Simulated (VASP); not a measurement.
Write the native input for VASP 6.6.1 that does the following.

```yaml
Task: single point
Functional: PBEsol
Potentials_or_basis: VASP PAW PBE potentials, release 64 (Zn)
Cutoff: 500 eV
k_mesh: 9 × 9 × 2
Occupations: gaussian, width 0.1 eV
Spin: no spin polarisation
Dipole_correction: no
Further_INCAR_settings: ALGO = Normal; EDIFF = 1e-06; NBANDS = 32
```

The structure of Zn lies in POSCAR:

```
Zn
1.0
    2.8538749427      0.0000000000      0.0000000000
   -1.4269374713      2.4715281996      0.0000000000
    0.0000000000      0.0000000000      9.2043099678
Zn
4
Direct
    0.0000000000      0.0000000000      0.0000000000
    0.0000000000      0.0000000000      0.5000000000
    0.3333333333      0.6666666667      0.7500000000
    0.6666666667      0.3333333333      0.2500000000
```

The input as run:

INCAR

```
ALGO     = Normal         # electronic algorithm
EDIFF    = 1E-6           # SCF threshold, eV
ENCUT    = 500            # plane-wave cutoff, eV
GGA      = PS             # functional
GGA_COMPAT= F            
ISIF     = 2              # what is computed and relaxed
ISMEAR   = 0              # smearing method
LASPH    = T              # aspherical terms in the spheres
LCHARG   = F              # write CHGCAR
LREAL    = F              # projectors in reciprocal space
LWAVE    = F              # write WAVECAR
NBANDS   = 32             # bands
NELM     = 120            # most SCF steps
PREC     = Accurate       # precision mode
SIGMA    = 0.1            # smearing width, eV
```

KPOINTS

```
k-points
0
Gamma
  9 9 2
```

Potentials or basis: VASP PAW PBE potentials, release 64 (Zn).

The run is started by

```bash
$ cat potpaw_PBE.64/Zn/POTCAR > POTCAR
$ mpirun -np 1 vasp_std > vasp.out
```

Results of the run:

- Pressure: -8.3 GPa
- Band gap on the k mesh: zero (bands 24 and 25 overlap by 2.95 eV)

Caveat: the cell stands under tension; the PAW data sets were made with another functional, which shifts forces and pressure a little.

It took 32 s on 1 thread of Intel(R) Xeon(R) Processor (Emerald Rapids), with other jobs on the host, peak memory 0.19 GiB.
